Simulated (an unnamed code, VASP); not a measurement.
**Two plane-wave programs on Hg**

The input INCAR:

```
SYSTEM = Hg
PREC = Accurate ; ENCUT = 520
EDIFF = 1E-6 ; ISMEAR = 0
SIGMA = 0.15 ; LREAL = .FALSE.
LASPH = .TRUE. ; NELM = 60
ALGO = Fast ; ISIF = 2
LWAVE = .FALSE. ; LCHARG = .FALSE.
GGA = PS ; NBANDS = 19
```

KPOINTS

```
regular mesh
0
G
  18 18 10
  0 0 0
```

The input POSCAR:

```
Hg
1.0
    3.5593763213      0.0000000000      0.0000000000
   -1.7796881606      3.0825103159      0.0000000000
    0.0000000000      0.0000000000      5.1908311935
Hg
2
Direct
    0.6666666667      0.3333333333      0.7500000000
    0.3333333333      0.6666666667      0.2500000000
```

Input for the unnamed code:

```yaml
crystal:
  lattice:
    - [3.5593763213, 0.0, 0.0]
    - [-1.7796881606, 3.0825103159, 0.0]
    - [0.0, 0.0, 5.1908311935]
  atoms:
    - { symbol: Hg, position: [0.6666666667, 0.3333333333, 0.75] }
    - { symbol: Hg, position: [0.3333333333, 0.6666666667, 0.25] }
basis:
  ecutwfc: 420
kpoints:
  mp_grid: { grid: [18, 18, 10] }
hamiltonian:
  xc: pbesol
scf:
  occupations: { method: gaussian, width: 0.15 }
output:
  forces: true
  stress: true
  eigenvalues: true
```

Alike in both runs: task single point; functional PBEsol; k mesh 18 × 18 × 10; occupations gaussian, width 0.15 eV; no spin polarisation.

|  | VASP | unnamed code |
| --- | --- | --- |
| version | VASP 6.6.1 | unnamed code |
| potentials or method | VASP PAW PBE potentials, release 64 (Hg) | scalar-relativistic, plane waves, PAW |
| plane-wave cutoff (eV) | 520 | 420 |
| valence electrons in the cell | 24 | 40 |

|  | VASP | unnamed code | unnamed code less VASP |
| --- | --- | --- | --- |
| gap on the k mesh at the Fermi level (eV) | none | none | - |
| pressure (GPa) | -2.4 | -2.5 | -0.13 |
| traceless stress, the component that is largest in VASP (GPa) | 0.09 | 0.04 | -0.047 |

VASP's potentials were made for PBE, not for PBEsol. A gap of «none» marks a metal or a gap that the smearing closes. The functional is the same, so the differences come from potentials, cutoffs and numerics. VASP's potentials hold 24 valence electrons a cell and the unnamed code's 40, so a difference there can come from the potentials and not from the codes.

Neither program's run includes spin-orbit coupling.
